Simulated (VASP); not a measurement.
Set up this calculation in VASP 6.6.1, as the native input.

* Task: relaxation of cell and atoms
* Functional: PBEsol
* Potentials or basis: VASP PAW PBE potentials, release 64 (Te, Pt)
* Cutoff: 500 eV
* k mesh: 6 × 6 × 4
* Occupations: fermi-dirac, width 0.05 eV
* Spin: no spin polarisation
* Dipole correction: no
* Further INCAR settings: ALGO = Normal; EDIFF = 1e-07; IBRION = 2; EDIFFG = -0.03; NSW = 50; ISIF = 3

The structure of TePt lies in POSCAR:

```
TePt
1.0
    4.1110000000      0.0000000000      0.0000000000
   -2.0555000000      3.5602300000      0.0000000000
    0.0000000000      0.0000000000      5.4460000000
Te Pt
2 2
Direct
    0.3333333333      0.6666666667      0.2500000000
    0.6666666667      0.3333333333      0.7500000000
    0.0000000000      0.0000000000      0.0000000000
    0.0000000000      0.0000000000      0.5000000000
```

The input as run:

INCAR

```
SYSTEM = TePt
PREC = Accurate
ENCUT = 500
EDIFF = 1E-7
ISMEAR = -1
SIGMA = 0.05
LREAL = .FALSE.
LASPH = .TRUE.
NELM = 120
ALGO = Normal
ISIF = 3
LWAVE = .FALSE.
LCHARG = .FALSE.
GGA = PS
IBRION = 2
NSW = 50
EDIFFG = -0.03
GGA_COMPAT = .FALSE.
NELMIN = 4
```

KPOINTS

```
regular mesh
0
G
  6 6 4
  0 0 0
```

Potentials or basis: VASP PAW PBE potentials, release 64 (Te, Pt).

Command:

```bash
$ cat potpaw_PBE.64/Te/POTCAR potpaw_PBE.64/Pt/POTCAR > POTCAR
$ mpirun -np 1 vasp_std > vasp.out
```

It gave:

```json
{
 "Relaxed volume": "21.35 Å³/atom",
 "Relaxed cell": "a = 4.224 Å, b = 4.224 Å, c = 5.525 Å, α = 90.00°, β = 90.00°, γ = 120.00°",
 "Space group after relaxing (to 0.1 Å)": "P6_3/mmc (No. 194)",
 "Energy gained by relaxing": "48.4 meV/atom",
 "Ionic steps": "7",
 "Pressure after relaxing": "0.2 GPa",
 "Band gap on the k mesh": "zero (bands 16 and 17 overlap by 1.42 eV)"
}
```

Caveat: the PAW data sets were made with another functional, which shifts forces and pressure a little; spin-orbit coupling is left out, which moves the levels of the heavy elements.

Wall time 3.2 min on 1 thread of Intel Xeon 8481C, with other jobs on the host, peak memory 0.21 GiB.
